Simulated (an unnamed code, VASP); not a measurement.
**Se in VASP and in the unnamed code**

Contents of INCAR:

```
SYSTEM = Se
PREC = Accurate
ENCUT = 520
EDIFF = 1E-6
ISMEAR = -1
SIGMA = 0.01
LREAL = .FALSE.
LASPH = .TRUE.
NELM = 150
ALGO = Normal
ISIF = 2
LWAVE = .FALSE.
LCHARG = .FALSE.
ISPIN = 2
MAGMOM = 2
LORBIT = 11
GGA = CA
NBANDS = 13
ISYM = 0
```

Contents of KPOINTS:

```
regular mesh
0
G
  1 1 1
  0 0 0
```

POSCAR

```
Se
1.0
   14.0000000000      0.0000000000      0.0000000000
    0.0000000000     14.4000000000      0.0000000000
    0.0000000000      0.0000000000     14.8000000000
Se
1
Direct
    0.5000000000      0.5000000000      0.5000000000
```

Input for the unnamed code:

```yaml
crystal:
  lattice:
    - [14.0, 0.0, 0.0]
    - [0.0, 14.4, 0.0]
    - [0.0, 0.0, 14.8]
  atoms:
    - { symbol: Se, position: [0.5, 0.5, 0.5], spin: 2.0 }
  symmetry: { detect: false, time_reversal: true }
hamiltonian:
  xc: lda
  pseudopotentials:
    kind: paw
    paw:
      Se: "pseudopotentials/Se.paw"
basis:
  ecutwfc: 420
  fft_grid_basis: typed
kpoints:
  mp_grid: { grid: [1, 1, 1], shift: [0, 0, 0] }
magnetization:
  spin_polarized: true
scf:
  occupations: { method: fermi_dirac, width: 0.01 }
```

Alike in both runs: task single point; functional LDA; k mesh 1 × 1 × 1; occupations fermi-dirac, width 0.01 eV; collinear spin.

|  | VASP | unnamed code |
| --- | --- | --- |
| version | VASP 6.6.1 | unnamed code |
| potentials or method | VASP PAW LDA potentials, release 64 (Se), cutoff 520 eV | plane waves (420 eV) with PAW, scalar-relativistic |
| valence electrons in the cell | 6 | 16 |

```csv
,VASP,unnamed code,unnamed code less VASP
net moment per atom (μB),2.00,2.00,0.000
size of the moment on the site where the two differ most (μB),1.09,2.00,+0.906
```

LDA's correlation is that of Perdew and Zunger in VASP and of Perdew and Wang (1992) in the unnamed code. Site moments also hang on the region over which each program counts them. VASP's potentials hold 6 valence electrons a cell and the unnamed code's 16, so a difference there can come from the potentials and not from the codes. The unnamed code's warnings: open shared shell at semilocal close.
